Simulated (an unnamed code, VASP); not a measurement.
GaCuC4N4 in VASP and in the unnamed code

```xyz
10
Lattice="5.8639 0.0000 0.0000 0.0000 5.8639 0.0000 0.0000 0.0000 5.8639" Properties=species:S:1:pos:R:3 pbc="T T T"
Ga    0.0000    0.0000    0.0000
Cu    2.9320    2.9320    2.9320
C     1.1358    1.1358    1.1358
C     1.1358    4.7281    4.7281
C     4.7281    1.1358    4.7281
C     4.7281    4.7281    1.1358
N     1.8071    1.8071    1.8071
N     1.8071    4.0568    4.0568
N     4.0568    1.8071    4.0568
N     4.0568    4.0568    1.8071
```

Alike in both runs: functional PBE; k mesh 4 × 4 × 4; occupations gaussian, width 0.02 eV; no spin polarisation.

The unnamed code relaxed the structure, and its values are those at the end. VASP's run is a single point on that final structure, the one shown.

|  | VASP | unnamed code |
| --- | --- | --- |
| version | VASP 6.6.1 | unnamed code |
| potentials or method | VASP PAW PBE potentials, release 64 (Ga_d, Cu, C, N) | scalar-relativistic, plane waves, PAW |
| plane-wave cutoff (eV) | 520 | 420 |
| valence electrons in the cell | 60 | 68 |

The unnamed code gave:

```
gap on the k mesh at the Fermi level (eV) : 3.16
least direct gap on the mesh (eV)         : 3.23
pressure (GPa)                            : 0.0
rms of the force components (eV/Å)        : 0.008
```

Problem. Estimate VASP's values.

Solution. gap on the k mesh at the Fermi level (eV): 3.17; least direct gap on the mesh (eV): 3.24; pressure (GPa): 0.4; rms of the force components (eV/Å): 0.212.

One of these differences is far larger than is usual between the two programs; its cause wasn't traced. VASP's potentials hold 60 valence electrons a cell and the unnamed code's 68, so a difference there can come from the potentials and not from the codes.

Noted on VASP's run: the standard files for N, O and F lose accuracy on very short bonds.

Time and hardware:

- unnamed code: 9.4 s of wall time on 1 thread of an AMD EPYC 9R45 (Zen 5), started by `dft run input.yaml --threads 1 --pin off --max-ram 2560MiB --backend cpu --events-out ev --progress --plain --runs-dir out`.

Each run was timed once on a shared host, so it is rough. The unnamed code's time covers its whole relaxation, of 3 steps. The unnamed code was a development build. These times show the scale of the cost.
